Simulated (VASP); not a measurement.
A run of VASP 6.6.1 is set up as follows.

INCAR

```
PREC = Accurate ; ENCUT = 600
EDIFF = 1E-6 ; ISMEAR = 0
SIGMA = 0.02 ; LREAL = False
LASPH = True ; NELM = 120
ALGO = Normal ; ISIF = 2
LWAVE = False ; LCHARG = False
GGA = PE ; NBANDS = 11
GGA_COMPAT = False
```

Contents of KPOINTS:

```
regular mesh
0
Gamma
  8 8 8
```

The input POSCAR:

```
MgSe
1.0
    0.0000000000      3.0872475507      3.0872475507
    3.0872475507      0.0000000000      3.0872475507
    3.0872475507      3.0872475507      0.0000000000
Mg Se
1 1
Direct
    0.0000000000      0.0000000000      0.0000000000
    0.7500000000      0.7500000000      0.7500000000
```

Potentials or basis: VASP PAW PBE potentials, release 64 (Mg, Se).

The run is started by

```sh
$ cat potpaw_PBE.64/Mg/POTCAR potpaw_PBE.64/Se/POTCAR > POTCAR
$ mpirun -np 1 vasp_std > vasp.out
```

Problem. Estimate the pressure.

Solution. -3.4 GPa.

Problem. What does it give for the band gap on the k mesh?

Solution. 2.17 eV, direct.

Caveat: the cell differs from its parent crystal (Ca replaced by Mg, lengths x 0.929, strained).

The PBE single point behind this (2 atoms in its input) needed 9.2 s on one MPI rank of Intel Xeon 6975P-C (Granite Rapids). The host was shared, so the time is rough.
